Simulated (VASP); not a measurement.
Set up this calculation in VASP 6.6.1, as the native input.

| Property | Result |
| --- | --- |
| Task | single point |
| Functional | PBE |
| Potentials or basis | VASP PAW PBE potentials, release 64 (Ga_d, Sb) |
| Cutoff | 520 eV |
| k mesh | 15 × 15 × 8 |
| Occupations | gaussian, width 0.1 eV |
| Spin | no spin polarisation |
| Dipole correction | no |
| Further INCAR settings | ALGO = Normal; EDIFF = 1e-06; NBANDS = 26 |

The structure of GaSb lies in POSCAR:

```
GaSb
1.0
    3.9787897561      0.0000000000      0.0000000000
   -1.9893948780      3.4457330051      0.0000000000
    0.0000000000      0.0000000000      7.1621462160
Ga Sb
2 2
Direct
    0.0000000000      0.0000000000      0.0000000000
    0.0000000000      0.0000000000      0.5000000000
    0.3333333333      0.6666666667      0.7500000000
    0.6666666667      0.3333333333      0.2500000000
```

One way to write it, as run:

INCAR

```
PREC = Accurate
ENCUT = 520
EDIFF = 1E-6
ISMEAR = 0
SIGMA = 0.1
LREAL = False
LASPH = True
NELM = 80
ALGO = Normal
ISIF = 2
LWAVE = False
LCHARG = False
GGA = PE
NBANDS = 26
```

KPOINTS

```
Automatic mesh
0
Gamma
  15 15 8
```

Potentials or basis: VASP PAW PBE potentials, release 64 (Ga_d, Sb).

Run with:

```bash
$ cat potpaw_PBE.64/Ga_d/POTCAR potpaw_PBE.64/Sb/POTCAR > POTCAR
$ mpirun -np 1 vasp_std > vasp.out
```

It gave:

```yaml
Pressure: 0.0 GPa
Band_gap_on_the_k_mesh: zero (bands 18 and 19 overlap by 3.82 eV)
```

Caveat: spin-orbit coupling is left out, which moves the levels of the heavy elements.

It took 2.3 min on 1 thread of AMD EPYC 9R45 96-Core Processor (Zen 5) (shared host), peak memory 0.4 GiB.
